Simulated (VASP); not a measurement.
ZrS2, 3 atoms in the cell. The cell holds a slab with vacuum, 3 atoms: a = 3.868 Å, b = 3.868 Å, c = 31.842 Å, α = 90.00°, β = 90.00°, γ = 120.00°. 

```yaml
Program: VASP 6.6.1
Task: single point
Functional: PBE
Dispersion: D3(BJ)
Potentials_or_basis: VASP PAW PBE potentials, release 64 (S, Zr_sv)
Cutoff: 400 eV
k_mesh: 9 × 9 × 1
Occupations: gaussian, width 0.02 eV
Spin: no spin polarisation
Dipole_correction: yes
Further_INCAR_settings: ALGO = Normal; EDIFF = 1e-06; NBANDS = 19; NELMDL = -8
```

Potentials or basis: VASP PAW PBE potentials, release 64 (S, Zr_sv).

Command:

```console
$ cat potpaw_PBE.64/S/POTCAR potpaw_PBE.64/Zr_sv/POTCAR > POTCAR
$ mpirun -np 1 vasp_std > vasp.out
```

Hardware: 1 thread of Intel Xeon 8481C (shared host).

**Question.** Estimate the wall time of this run.

**Answer.** It took 2.5 min on 1 thread of Intel Xeon 8481C (shared host), peak memory 0.41 GiB. Counts: scf iterations 24, k points 12.
